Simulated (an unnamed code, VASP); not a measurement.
This is a calculation of ZrH2 for VASP 6.6.1.

Contents of INCAR:

```
SYSTEM = ZrH2
  ALGO = Normal
  EDIFF = 1E-6
  ENCUT = 520
  GGA = PS
  ISIF = 2
  ISMEAR = -1
  LASPH = .True.
  LCHARG = .False.
  LREAL = .False.
  LWAVE = .False.
  NBANDS = 14
  NELM = 60
  PREC = Accurate
  SIGMA = 0.05
```

The input KPOINTS:

```
k-points
0
Gamma
  10 10 10
  0 0 0
```

Contents of POSCAR:

```
ZrH2
1.0
    0.0000000000      2.3600433428      2.3600433428
    2.3600433428      0.0000000000      2.3600433428
    2.3600433428      2.3600433428      0.0000000000
Zr H
1 2
Direct
    0.0000000000      0.0000000000      0.0000000000
    0.2500000000      0.2500000000      0.2500000000
    0.7500000000      0.7500000000      0.7500000000
```

Potentials or basis: VASP PAW PBE potentials, release 64 (Zr_sv, H).

Command:

```bash
$ cat potpaw_PBE.64/Zr_sv/POTCAR potpaw_PBE.64/H/POTCAR > POTCAR
$ mpirun -np 1 vasp_std > vasp.out
```

Question: Translate it to the unnamed code. Potentials there: all-electron LAPW, scalar-relativistic.

Answer: As run (the cutoff follows the program's own potentials):

Contents of input.yaml:

```yaml
crystal:
  lattice:
    - [0.0, 2.3600433428, 2.3600433428]
    - [2.3600433428, 0.0, 2.3600433428]
    - [2.3600433428, 2.3600433428, 0.0]
  atoms:
    - { symbol: Zr, position: [0.0, 0.0, 0.0] }
    - { symbol: H, position: [0.25, 0.25, 0.25] }
    - { symbol: H, position: [0.75, 0.75, 0.75] }
kpoints:
  mp_grid: { grid: [10, 10, 10] }
scf:
  occupations: { method: fermi_dirac, width: 0.05 }
hamiltonian:
  xc: pbesol
  pseudopotentials: { kind: all_electron, lapw: { basis_error: 0.001 } }
output:
  forces: true
  stress: true
  eigenvalues: true
```

Potentials or basis: all-electron LAPW, scalar-relativistic.

Run with:

```bash
$ dft run input.yaml --threads 2 --pin off --max-ram 8192MiB --backend cpu --events-out ev --progress --plain --runs-dir out
```

Both were run:

|  | VASP | unnamed code | unnamed code less VASP |
| --- | --- | --- | --- |
| gap on the k mesh at the Fermi level (eV) | none | none | - |
| pressure (GPa) | 4.1 | 4.1 | -0.02 |

VASP's potentials were made for PBE, not for PBEsol. A gap of «none» marks a metal or a gap that the smearing closes. The unnamed code ran all-electron here, and VASP with PAW potentials.

Time and hardware:

|  | VASP | unnamed code |
| --- | --- | --- |
| wall time | not given | 3.5 s |
| run on | 1 core | 2 threads |
| processor | Intel Xeon Platinum 8175M (Skylake/Cascade Lake) | Arm Neoverse V2 |
| launch command | `mpirun -np 1 vasp_std > vasp.out` | `dft run input.yaml --threads 2 --pin off --max-ram 8192MiB --backend cpu --events-out ev --progress --plain --runs-dir out` |

Each run was timed once on a shared host, so it is rough. A time includes anything else that the run computed. The unnamed code was a development build.
